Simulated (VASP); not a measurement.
Crystal: SiTe.

```
Si Te
1.0
     1.84780   -3.26842   -0.07210
    -5.88010   -3.46281    0.00793
     0.12775   -0.19203  -12.32210
Si Te
4 4
Cartesian
  0.0399 -0.0643 -2.2167
  -1.9408 -3.4732 -2.3151
  0.0276 -0.1669 -10.0200
  -1.9267 -3.4874 -10.1619
  -3.8899 -4.5629 -3.8546
  -0.0179 -4.5362 -3.8528
  -2.0861 -5.6438 -8.5509
  0.0558 -2.2955 -8.5810
```

- Program: VASP 6.6.1
- Task: relaxation of cell and atoms
- Functional: PBE
- Potentials or basis: VASP PAW PBE potentials, release 64 (Si, Te)
- Cutoff: 600 eV
- k mesh: 4 × 2 × 1
- Occupations: gaussian, width 0.1 eV
- Spin: no spin polarisation

At the start: pressure -0.1 GPa; volume 39.44 Å³/atom.

Q: How do energy, volume and symmetry change on relaxing?

A: Over 29 steps the energy falls by 40.8 meV/atom and the volume is 41.45 Å³/atom (+5.1 %); space group P-1 (No. 2, to 0.05 Å).

The path:
| step | energy change (eV) | largest force (eV/Å) | pressure (GPa) | volume (Å³) |
| --- | --- | --- | --- | --- |
| 1 | 0.0000 | 1.0349 | -0.13 | 315.54 |
| 2 | -0.2666 | 0.4247 | 0.11 | 313.88 |
| 3 | -0.2782 | 0.3830 | 0.25 | 313.37 |
| 4 | -0.3131 | 0.1446 | -0.15 | 316.08 |
| 5 | -0.3132 | 0.1528 | -0.17 | 316.24 |
| 6 | -0.3166 | 0.1036 | 0.10 | 314.50 |
| 7 | -0.3167 | 0.1000 | 0.08 | 314.66 |
| 8 | -0.3179 | 0.0348 | 0.04 | 315.11 |
| 9 | -0.3181 | 0.0435 | 0.02 | 315.37 |
| 10 | -0.3186 | 0.0389 | 0.02 | 315.72 |
| 11 | -0.3192 | 0.0682 | 0.04 | 316.67 |
| 12 | -0.3195 | 0.0660 | 0.03 | 316.94 |
| 13 | -0.3202 | 0.0595 | 0.02 | 317.74 |
| 14 | -0.3212 | 0.0472 | 0.00 | 319.35 |
| 15 | -0.3214 | 0.0900 | -0.04 | 322.55 |
| 16 | -0.3216 | 0.0690 | -0.02 | 321.12 |
| 17 | -0.3225 | 0.0549 | 0.00 | 321.84 |
| 18 | -0.3237 | 0.0328 | 0.05 | 323.45 |
| 19 | -0.3225 | 0.0925 | 0.16 | 326.65 |
| 20 | -0.3238 | 0.0477 | 0.09 | 324.29 |
| 21 | -0.3242 | 0.0675 | -0.04 | 326.62 |
| 22 | -0.3243 | 0.0542 | -0.01 | 325.97 |
| 23 | -0.3247 | 0.0391 | 0.00 | 326.60 |
| 24 | -0.3251 | 0.0356 | 0.00 | 327.92 |
| 25 | -0.3252 | 0.0413 | 0.00 | 328.53 |
| 26 | -0.3255 | 0.0322 | 0.00 | 329.12 |
| 27 | -0.3260 | 0.0262 | 0.00 | 330.52 |
| 28 | -0.3260 | 0.0320 | 0.00 | 331.16 |
| 29 | -0.3262 | 0.0185 | 0.01 | 331.62 |

Final structure:
```
Si Te
1.0
     1.94531   -3.36649   -0.05210
    -5.71513   -3.30177   -0.01967
     0.05015   -0.16212  -12.92452
Si Te
4 4
Direct
  0.02365 0.99590 0.18700
  0.51620 0.49720 0.18749
  0.97766 0.00394 0.81279
  0.48226 0.50307 0.81266
  0.51357 0.83021 0.30551
  0.00616 0.32912 0.30514
  0.99298 0.67046 0.69491
  0.48752 0.17009 0.69449
```

Caveat: the k points lie up to 0.49 Å⁻¹ apart in the final cell.

Timing: the PBE cell relaxation behind this (8 atoms in its input) needed 36 min (wall time) on one MPI rank of Intel Xeon Platinum 8375C (Ice Lake). Launch command: `mpirun -np 1 vasp_std > vasp.out`. The host was shared with other jobs, which can slow a run.
